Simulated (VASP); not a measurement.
# Cr (P6_3/mmc) in VASP: relaxation of cell and atoms with PBE+D3(BJ)

Aim: the relaxation of cell and atoms of Cr with PBE+D3(BJ).

Program: VASP 6.6.1. These are calculated values, not measurements. Logs are shortened: lines on timing, memory, paths and dates and some standing lists are left out, and cuts for length are marked.

### Step 1. The cell of the first run

It takes space group P6_3/mmc (No. 194, hexagonal). Conventional cell: a = 2.661 Å, b = 2.661 Å, c = 7.571 Å, α = 90.00°, β = 90.00°, γ = 120.00°. Cr (site symmetry -3m) has 12 Cr at 2.44 to 2.66 Å within 3.2 Å. Cr (site symmetry -6m2) has 12 Cr at 2.44 to 2.66 Å within 3.2 Å.

This isn't the form of Cr at room conditions, which is bcc.

### Step 2. Relaxation of cell and atoms, PBE+D3(BJ)

INCAR reads:

```
PREC = Accurate
ENCUT = 600
EDIFF = 1E-7
ISMEAR = 0
SIGMA = 0.1
LREAL = False
LASPH = True
NELM = 80
ALGO = Fast
ISIF = 3
LWAVE = False
LCHARG = False
GGA = PE
IVDW = 12
IBRION = 2
NSW = 80
EDIFFG = -0.01
```

KPOINTS reads:

```
Automatic mesh
0
Gamma
  18 18 6
```

POSCAR reads:

```
Cr
1.0
    2.6607219779      0.0000000000      0.0000000000
   -1.3303609889      2.3042528253      0.0000000000
    0.0000000000      0.0000000000      7.5707878981
Cr
4
Direct
    0.0000000000      0.0000000000      0.0000000000
    0.3333333333      0.6666666667      0.2500000000
    0.0000000000      0.0000000000      0.5000000000
    0.6666666667      0.3333333333      0.7500000000
```

Potentials or basis: VASP PAW PBE potentials, release 64 (Cr_pv).

Started as:

```
$ cat potpaw_PBE.64/Cr_pv/POTCAR > POTCAR
$ mpirun -np 1 vasp_std > vasp.out
```

OUTCAR:

```text
PREC = Accurate
   ENCUT = 600
   EDIFF = 1E-7
   ISMEAR = 0
   LREAL = False
   LASPH = True
   NELM = 80
   ISIF = 3
   GGA = PE
   IVDW = 12
   IBRION = 2
   NSW = 80
   EDIFFG = -0.01
 IVDW          = 12

 ion  position               nearest neighbor table
   1  0.000  0.000  0.000-   2 2.44   4 2.44   4 2.44   2 2.44   4 2.44   2 2.44
   2  0.333  0.667  0.250-   1 2.44   3 2.44   1 2.44   3 2.44   1 2.44   3 2.44
   3  0.000  0.000  0.500-   2 2.44   4 2.44   4 2.44   2 2.44   4 2.44   2 2.44
   4  0.667  0.333  0.750-   1 2.44   3 2.44   1 2.44   3 2.44   1 2.44   3 2.44

  LATTYP: Found a hexagonal cell.
 ALAT       =     2.6607219779
 C/A-ratio  =     2.8453885678

  Lattice vectors:

 A1 = (   2.6607219779,   0.0000000000,   0.0000000000)
 A2 = (  -1.3303609889,   2.3042528253,   0.0000000000)
 A3 = (   0.0000000000,   0.0000000000,   7.5707878981)

Analysis of symmetry for initial positions (statically):
=====================================================================
 Subroutine PRICEL returns:
 Original cell was already a primitive cell.

 Routine SETGRP: Setting up the symmetry group for a
 hexagonal supercell.

 Subroutine GETGRP returns: Found 24 space group operations
 (whereof 12 operations were pure point group operations)
 out of a pool of 24 trial point group operations.

The static configuration has the point symmetry D_3d.
 The point group associated with its full space group is D_6h.

Analysis of symmetry for dynamics (positions and initial velocities):
=====================================================================
 Subroutine PRICEL returns:
 Original cell was already a primitive cell.

 Routine SETGRP: Setting up the symmetry group for a
 hexagonal supercell.

 Subroutine GETGRP returns: Found 24 space group operations
 (whereof 12 operations were pure point group operations)
 out of a pool of 24 trial point group operations.

The dynamic configuration has the point symmetry D_3d.
 The point group associated with its full space group is D_6h.

 Subroutine INISYM returns: Found 24 space group operations
 (whereof 12 operations are pure point group operations),
 and found     1 'primitive' translations

----------------------------------------------------------------------------------------

                                     Primitive cell

  volume of cell :      46.4163

  direct lattice vectors                    reciprocal lattice vectors
     2.660721978  0.000000000  0.000000000     0.375837840  0.216990078  0.000000000
    -1.330360989  2.304252825  0.000000000     0.000000000  0.433980156  0.000000000
     0.000000000  0.000000000  7.570787898     0.000000000  0.000000000  0.132086649

  length of vectors
     2.660721978  2.660721978  7.570787898     0.433980156  0.433980156  0.132086649

  position of ions in fractional coordinates (direct lattice)
     0.000000000  0.000000000  0.000000000
     0.333333333  0.666666667  0.250000000
     0.000000000  0.000000000  0.500000000
     0.666666667  0.333333333  0.750000000

  ion indices of the primitive-cell ions
   primitive index   ion index
                 1           1
                 2           2
                 3           3
                 4           4

----------------------------------------------------------------------------------------

 KPOINTS: Automatic mesh

Automatic generation of k-mesh.
 Grid dimensions read from file:
 generate k-points for:   18   18    6

 Generating k-lattice:

  Cartesian coordinates                     Fractional coordinates (reciprocal lattice)
     0.020879880  0.012055004  0.000000000     0.055555556  0.000000000  0.000000000
     0.000000000  0.024110009  0.000000000     0.000000000  0.055555556  0.000000000
     0.000000000  0.000000000  0.022014441     0.000000000  0.000000000  0.166666667

  Length of vectors
     0.024110009  0.024110009  0.022014441

  Shift w.r.t. Gamma in fractional coordinates (k-lattice)
     0.000000000  0.000000000  0.000000000

 Subroutine IBZKPT returns following result:
 ===========================================

 Found    148 irreducible k-points:

 Following reciprocal coordinates:
            Coordinates               Weight
  0.000000  0.000000  0.000000      1.000000
  0.055556 -0.000000  0.000000      6.000000
  0.111111 -0.000000  0.000000      6.000000
  0.166667  0.000000  0.000000      6.000000
  0.222222 -0.000000  0.000000      6.000000
  0.277778 -0.000000  0.000000      6.000000
[... 16 lines left out ...]
  0.333333  0.111111  0.000000     12.000000
  0.388889  0.111111  0.000000     12.000000
 [... further k-points ...]
   k-points           NKPTS =    148   k-points in BZ     NKDIM =    148   number of bands    NBANDS=     28
   number of dos      NEDOS =    301   number of ions     NIONS =      4
   total plane-waves  NPLWV =  34560
   dimension x,y,z NGX =    24 NGY =   24 NGZ =   60
   dimension x,y,z NGXF=    48 NGYF=   48 NGZF=  120
   ions per type =               4
   NGX,Y,Z   is equivalent  to a cutoff of  15.00, 15.00, 13.18 a.u.
   NGXF,Y,Z  is equivalent  to a cutoff of  29.99, 29.99, 26.35 a.u.
 SYSTEM =  unknown system
   PREC   = accura    normal or accurate (medium, high low for compatibility)
   ISTART =      0    job   : 0-new  1-cont  2-samecut
   ICHARG =      2    charge: 1-file 2-atom 10-const
   ISPIN  =      1    spin polarized calculation?
   LNONCOLLINEAR =      F non collinear calculations
   LSORBIT =      F    spin-orbit coupling
   LASPH  =      T    aspherical Exc in radial PAW
   ENCUT  =  600.0 eV  44.10 Ry    6.64 a.u.   5.31  5.31 15.12*2*pi/ulx,y,z
   NELM   =     80;   NELMIN=  2; NELMDL= -5     # of ELM steps
   EDIFF  = 0.1E-06   stopping-criterion for ELM
   LREAL  =      F    real-space projection
   EDIFFG = -.1E-01   stopping-criterion for IOM
   NSW    =     80    number of steps for IOM
   IBRION =      2    ionic relax: 0-MD 1-quasi-New 2-CG
   NFREE  =      1    steps in history (QN), initial steepest desc. (CG)
   ISIF   =      3    stress and relaxation
   ISYM   =      2    0-nonsym 1-usesym 2-fastsym
   POTIM  = 0.5000    time-step for ionic-motion
   TEBEG  =    0.0;   TEEND  =   0.0 temperature during run
   PSTRESS=    0.0 pullay stress
   NELECT =      48.0000    total number of electrons
   NUPDOWN=      -1.0000    fix difference up-down
   EMIN   =  10.00;   EMAX   =-10.00  energy-range for DOS
   EFERMI =   0.00;   METHOD = LEGACY
   ISMEAR =     0;   SIGMA  =   0.10  broadening in eV -4-tet -1-fermi 0-gaus
   EFERMI_NEDOS =   21; number of points for ismear=-14 and -15
   IALGO  =     68    algorithm
   IMIX   =      4    mixing-type and parameters
     AMIX     =   0.40;   BMIX     =  1.00
     AMIX_MAG =   1.60;   BMIX_MAG =  1.00
  volume/ion in A,a.u.               =      11.60        78.31
  Fermi-wavevector in a.u.,A,eV,Ry     =   1.655509  3.128459 37.289646  2.740712
  Thomas-Fermi vector in A             =   2.743593
   LORBIT       =      0    0 simple, 1 ext, 2 COOP (PROOUT), +10 PAW based schemes
   GGA     = PE    functional components
   LHFCALC =     F    Hartree Fock is set to
   AEXX    =    0.0000 exact exchange contribution
   IVDW    =    12    specifies the selected vdW correction
   LEPSILON=     F    determine dielectric tensor
   LRPA    =     F    only Hartree local field effects (RPA)
 conjugate gradient relaxation of ions
 non-spin polarized calculation
 RMM-DIIS sequential band-by-band and
 Gauss-broadening in eV      SIGMA  =   0.10
  energy-cutoff  :      600.00
  volume of cell :       46.42
 maximum number of plane-waves:      1572
 NGX is ok and might be reduce to    24
   NGX = 11   NGY = 11   NGZ = 31

--------------------------------------- Ionic step        1  -------------------------------------------

 number of electron      47.9999991 magnetization

 Free energy of the ion-electron system (eV)
  ---------------------------------------------------
  ext. energy  EPLUGINS =         0.00000000
  ---------------------------------------------------
  free energy    TOTEN  =       -36.46856521 eV

  energy without entropy =      -36.44215644  energy(sigma->0) =      -36.45536083

------------------------ aborting loop because EDIFF is reached ----------------------------------------

 Edisp (eV)   -1.97161

 E8    (eV) :    -0.8768

  FORCE on cell =-STRESS in cart. coord.  units (eV):
  Direction    XX          YY          ZZ          XY          YZ          ZX
  --------------------------------------------------------------------------------------
  -------------------------------------------------------------------------------------
  Total       0.09579     0.09579    -0.99598     0.00000    -0.00000     0.00000
  in kB       3.30649     3.30649   -34.37890     0.00000    -0.00000     0.00000
  external pressure =       -9.26 kB  Pullay stress =        0.00 kB

 VOLUME and BASIS-vectors are now :
 -----------------------------------------------------------------------------
  energy-cutoff  :      600.00
  volume of cell :       46.42
      direct lattice vectors                 reciprocal lattice vectors
     2.660721978  0.000000000  0.000000000     0.375837840  0.216990078  0.000000000
    -1.330360989  2.304252825  0.000000000     0.000000000  0.433980156  0.000000000
     0.000000000  0.000000000  7.570787898     0.000000000  0.000000000  0.132086649
[... 127 lines left out ...]
 POSITION                                       TOTAL-FORCE (eV/Angst)
 -----------------------------------------------------------------------------------
      0.00000      0.00000      0.00000        -0.000000      0.000000     -0.000000
     -0.00000      1.54867      1.86051         0.000000     -0.000000     -0.000000
      0.00000      0.00000      3.72101        -0.000000      0.000000     -0.000000
      1.34118      0.77433      5.58152        -0.000000      0.000000      0.000000
 -----------------------------------------------------------------------------------
    total drift:                               -0.000000      0.000000     -0.000000

  FREE ENERGIE OF THE ION-ELECTRON SYSTEM (eV)
  ---------------------------------------------------
  free  energy   TOTEN  =       -38.4483374977 eV

  energy  without entropy=      -38.4239389995  energy(sigma->0) =      -38.43613825

--------------------------------------- Ionic step        5  -------------------------------------------

 number of electron      48.0000010 magnetization

 Free energy of the ion-electron system (eV)
  ---------------------------------------------------
  ext. energy  EPLUGINS =         0.00000000
  ---------------------------------------------------
  free energy    TOTEN  =       -36.47108772 eV

  energy without entropy =      -36.44649678  energy(sigma->0) =      -36.45879225

 E-fermi :  10.8851     XC(G=0): -13.6237

 val. band max:       10.8813226252   @ k =   0.0556   0.0556   0.0000
 cond. band min:      10.8951879433   @ k =   0.2222   0.1111   0.1667
 fundamental gap:      0.0138653181
 Fermi energy:        10.8850838410

 k-point     1 :       0.0000    0.0000    0.0000
  band No.  band energies     occupation
      1     -32.5538      2.00000
      2     -31.9821      2.00000
      3     -31.9597      2.00000
      4     -31.9090      2.00000
      5     -31.9090      2.00000
      6     -31.8175      2.00000
[... 20 lines left out ...]
     27      11.3699      0.00000
[... 691 lines left out ...]
      6     -32.0768      2.00000
[... 20 lines left out ...]
     27      11.8452      0.00000
     28      12.8655      0.00000

 [... further k-points ...]

------------------------ aborting loop because EDIFF is reached ----------------------------------------

 Edisp (eV)   -1.97757

 E8    (eV) :    -0.8794

  FORCE on cell =-STRESS in cart. coord.  units (eV):
  Direction    XX          YY          ZZ          XY          YZ          ZX
  --------------------------------------------------------------------------------------
  -------------------------------------------------------------------------------------
  Total       0.03139     0.03139     0.02728     0.00000     0.00000     0.00000
  in kB       1.08669     1.08669     0.94440     0.00000     0.00000     0.00000
  external pressure =        1.04 kB  Pullay stress =        0.00 kB

 VOLUME and BASIS-vectors are now :
 -----------------------------------------------------------------------------
  energy-cutoff  :      600.00
  volume of cell :       46.28
      direct lattice vectors                 reciprocal lattice vectors
     2.677645077  0.000000000  0.000000000     0.373462491  0.215618670 -0.000000000
    -1.338822538  2.318908659  0.000000000    -0.000000000  0.431237339 -0.000000000
    -0.000000000  0.000000000  7.453275211    -0.000000000 -0.000000000  0.134169204

 POSITION                                       TOTAL-FORCE (eV/Angst)
 -----------------------------------------------------------------------------------
      0.00000      0.00000      0.00000         0.000000      0.000000      0.000000
     -0.00000      1.54594      1.86332         0.000000     -0.000000     -0.000000
     -1.33882      2.31891      3.72664         0.000000      0.000000      0.000000
      1.33882      0.77297      5.58996        -0.000000      0.000000      0.000000
 -----------------------------------------------------------------------------------
    total drift:                               -0.000000      0.000000     -0.000000

  FREE ENERGIE OF THE ION-ELECTRON SYSTEM (eV)
  ---------------------------------------------------
  free  energy   TOTEN  =       -38.4486529940 eV

  energy  without entropy=      -38.4240620466  energy(sigma->0) =      -38.43635752

 reached required accuracy - stopping structural energy minimisation
```

Run time: 29 min. Hardware: 1 thread of Oxide Virtual Turin-like, shared host; peak memory 0.29 GiB.

What came out:

* Free energy: -38.4487 eV
* Relaxed volume: 11.57 Å³/atom
* Relaxed cell: a = 2.678 Å, b = 2.678 Å, c = 7.453 Å, α = 90.00°, β = 90.00°, γ = 120.00°
* Space group after relaxing (to 0.1 Å): P6_3/mmc (No. 194)
* Energy gained by relaxing: 2.1 meV/atom
* Ionic steps: 5
* Pressure after relaxing: 0.1 GPa
* Band gap on the k mesh: zero (bands 24 and 25 overlap by 1.01 eV)
* Dispersion energy per atom: -0.494 eV

The path:
```
step  energy change (eV)  largest force (eV/Å)  pressure (GPa)  volume (Å³)
   1              0.0000                0.0000           -0.93        46.42
   2             -0.0057                0.0000            1.66        45.96
   3             -0.0057                0.0000            1.43        46.00
   4             -0.0082                0.0000           -0.38        46.37
   5             -0.0085                0.0000            0.10        46.28
```

Final structure:
```xyz
4
Lattice="2.6776 0.0000 0.0000 -1.3388 2.3189 0.0000 0.0000 0.0000 7.4533" Properties=species:S:1:pos:R:3 pbc="T T T"
Cr    0.0000    0.0000    0.0000
Cr    0.0000    1.5459    1.8633
Cr   -1.3388    2.3189    3.7266
Cr    1.3388    0.7730    5.5900
```

Levels at points of the mesh, in eV from the Fermi level:
| k point | band 20 | band 21 | band 22 | band 23 | band 24 | band 25 | band 26 | band 27 | band 28 |
| --- | --- | --- | --- | --- | --- | --- | --- | --- | --- |
| (0.00, 0.00, 0.00) | -1.26 | -0.45 | -0.36 | -0.36 | -0.35 | -0.35 | -0.35 | 0.48 | 0.49 |
| (0.50, 0.00, 0.00) | -1.53 | -1.26 | -0.78 | 0.24 | 0.34 | 0.67 | 1.35 | 1.82 | 1.94 |
| (0.00, 0.00, 0.50) | -1.00 | -0.92 | -0.92 | -0.92 | -0.92 | 0.20 | 0.20 | 1.00 | 1.00 |
| (0.50, 0.00, 0.50) | -1.05 | -1.04 | -1.04 | 0.11 | 0.11 | 0.87 | 0.87 | 1.86 | 1.86 |

Caveat: the run has no spin polarisation.
